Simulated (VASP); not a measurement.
A run of VASP 6.6.1:

The input INCAR:

```
PREC     = Accurate       # precision mode
ENCUT    = 500            # plane-wave cutoff, eV
EDIFF    = 1E-7           # SCF threshold, eV
ISMEAR   = 0              # smearing method
SIGMA    = 0.2            # smearing width, eV
LREAL    = False          # projectors in reciprocal space
LASPH    = True           # aspherical terms in the spheres
NELM     = 200            # most SCF steps
ALGO     = Normal         # electronic algorithm
ISIF     = 3              # what is computed and relaxed
LWAVE    = False          # write WAVECAR
LCHARG   = False          # write CHGCAR
GGA      = PE             # functional
IBRION   = 2              # ionic algorithm
NSW      = 36             # ionic steps
EDIFFG   = -0.08          # ionic threshold
GGA_COMPAT= False        
NELMIN   = 4            
LMAXMIX  = 6              # l up to which the mixer works
```

Contents of KPOINTS:

```
Automatic mesh
0
Gamma
  4 4 2
```

The input POSCAR:

```
Dy3GaS2
1.0
    4.5460538500      0.0000000000      0.0000000000
   -2.2730269300      3.9369981200      0.0000000000
    0.0000000000      0.0000000000      9.3322985700
Dy Ga S
3 1 2
Direct
    0.3333333300      0.6666666700      0.3427219800
    0.6666666700      0.3333333300      0.6572780200
    0.0000000000      0.0000000000      0.0000000000
    0.0000000000      0.0000000000      0.5000000000
    0.0000000000      0.0000000000      0.7384511800
    0.0000000000      0.0000000000      0.2615488200
```

Potentials or basis: VASP PAW PBE potentials, release 64 (Dy_3, Ga_d, S), 4f in core.

Launch:

```bash
$ cat potpaw_PBE.64/Dy_3/POTCAR potpaw_PBE.64/Ga_d/POTCAR potpaw_PBE.64/S/POTCAR > POTCAR
$ mpirun -np 1 vasp_std > vasp.out
```

Hardware: 1 thread of Intel(R) Xeon(R) Platinum 8488C (Sapphire Rapids), with other jobs on the host.

How long does it take, and how much memory?

Run time: 6.5 min on 1 thread of Intel(R) Xeon(R) Platinum 8488C (Sapphire Rapids) (shared host), peak memory 0.33 GiB. Counts: scf iterations 111, k points 8, ion steps 10.
